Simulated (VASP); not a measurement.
Input of a VASP 6.6.1 run:

File INCAR:

```
SYSTEM = Y4P
PREC = Accurate ; ENCUT = 520
EDIFF = 1E-6 ; ISMEAR = 0
SIGMA = 0.1 ; LREAL = .False.
LASPH = .True. ; NELM = 60
ALGO = Normal ; ISIF = 2
LWAVE = .False. ; LCHARG = .False.
GGA = PE ; NBANDS = 32
```

KPOINTS

```
Automatic mesh
0
Gamma
  4 4 4
  0 0 0
```

POSCAR

```
Y4P
1.0
    5.5222544479      0.0000000000      0.0000000000
    0.0000000000      5.5222544479      0.0000000000
    0.0000000000      0.0000000000      5.5222544479
Y P
4 1
Direct
    0.2717235865      0.2717235865      0.2717235865
    0.7282764135      0.7282764135      0.2717235865
    0.7282764135      0.2717235865      0.7282764135
    0.2717235865      0.7282764135      0.7282764135
    0.0000000000      0.0000000000      0.0000000000
```

Potentials or basis: VASP PAW PBE potentials, release 64 (Y_sv, P).

Run with:

```sh
$ cat potpaw_PBE.64/Y_sv/POTCAR potpaw_PBE.64/P/POTCAR > POTCAR
$ mpirun -np 1 vasp_std > vasp.out
```

(1) Predict the pressure.

(2) Predict the band gap on the k mesh.

Answers

(1) 0.2 GPa.

(2) zero (an odd number of electrons rules out a gap without spin polarisation).

Caveat: the cell differs from its parent crystal (atoms taken out).

Cost: the PBE single point behind this (5 atoms in its input) took 64 s (wall time) on one MPI rank of Intel Xeon 8481C. The host was shared with other jobs.
